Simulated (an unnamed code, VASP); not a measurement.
One calculation of ZrN, two programs

```xyz
2
Lattice="0.0000 2.1544 2.1544 2.1544 0.0000 2.1544 2.1544 2.1544 0.0000" Properties=species:S:1:pos:R:3 pbc="T T T"
Zr    0.0000    0.0000    0.0000
N     2.1544    2.1544    2.1544
```

Alike in both runs: task relaxation of cell and atoms; functional r2SCAN; k mesh 15 × 15 × 15; occupations fermi-dirac, width 0.05 eV; no spin polarisation.

```csv
,VASP,unnamed code
version,VASP 6.6.1,unnamed code
potentials or method,"VASP PAW PBE potentials, release 64 (Zr_sv, N)","PAW with the unnamed code's default frozen-core files, scalar-relativistic"
plane-wave cutoff (eV),660,500
valence electrons in the cell,17,17
```

The unnamed code gave:

```
relaxed volume (Å³/atom)                                     : 12.06
relaxed cell length with the largest relative difference (Å) : 3.243
```

Q: Estimate VASP's values.

A: Relaxed volume (Å³/atom): 12.07; relaxed cell length with the largest relative difference (Å): 3.244.

VASP's potentials were made for PBE, not for r2SCAN.

Noted on VASP's run: the volume moved by over 15 %.

Run times:

|  | VASP | unnamed code |
| --- | --- | --- |
| wall time | not given | 24 s |
| run on | 1 core | 1 thread |
| processor | Intel Xeon Platinum 8488C (Sapphire Rapids) | Arm Neoverse V2 |
| launch command | `mpirun -np 1 vasp_std > vasp.out` | `dft run input.yaml --threads 1 --pin off --max-ram 2048MiB --backend cpu --events-out ev --progress --plain --runs-dir out` |

Each run was timed once on a shared host, so it is rough. The unnamed code's time covers its whole relaxation, of 8 steps. The unnamed code was a development build.
